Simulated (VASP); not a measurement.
CsCl:

```
Cs Cl
1.0
     4.12300    0.00000    0.00000
     0.00000    4.12300    0.00000
     0.00000    0.00000    4.12300
Cs Cl
1 1
Direct
  0.00000 0.00000 0.00000
  0.50000 0.50000 0.50000
```

* Program: VASP 6.6.1
* Task: relaxation of cell and atoms
* Functional: PBE
* Potentials or basis: VASP PAW PBE potentials, release 64 (Cs_sv, Cl)
* Cutoff: 500 eV
* k mesh: 6 × 6 × 6
* Occupations: gaussian, width 0.02 eV
* Spin: no spin polarisation

At the start: pressure 1.0 GPa; volume 35.04 Å³/atom.

Question: Where does the relaxation end?

Answer: Over 4 steps the energy falls by 6.5 meV/atom and the volume is 37.22 Å³/atom (+6.2 %); space group Pm-3m (No. 221, to 0.05 Å).

The path:
| step | energy change (eV) | largest force (eV/Å) | pressure (GPa) | volume (Å³) |
| --- | --- | --- | --- | --- |
| 1 | 0.0000 | 0.0000 | 1.02 | 70.09 |
| 2 | -0.0103 | 0.0000 | 0.44 | 72.39 |
| 3 | -0.0130 | 0.0000 | -0.05 | 74.68 |
| 4 | -0.0131 | 0.0000 | 0.00 | 74.44 |

Final structure:
```cif
data_structure
_symmetry_space_group_name_H-M 'P 1'
_symmetry_Int_Tables_number 1
_cell_length_a 4.2067
_cell_length_b 4.2067
_cell_length_c 4.2067
_cell_angle_alpha 90.000
_cell_angle_beta 90.000
_cell_angle_gamma 90.000
_cell_volume 74.44
loop_
_atom_site_label
_atom_site_type_symbol
_atom_site_fract_x
_atom_site_fract_y
_atom_site_fract_z
_atom_site_occupancy
Cs1 Cs 0.00000 0.00000 0.00000 1
Cl1 Cl 0.50000 0.50000 0.50000 1
```

The PBE cell relaxation behind this (2 atoms in its input) took 32 s of wall time on one MPI rank of Intel Xeon Platinum 8488C (Sapphire Rapids). The command was `mpirun -np 1 vasp_std > vasp.out`. The host was shared with other jobs.
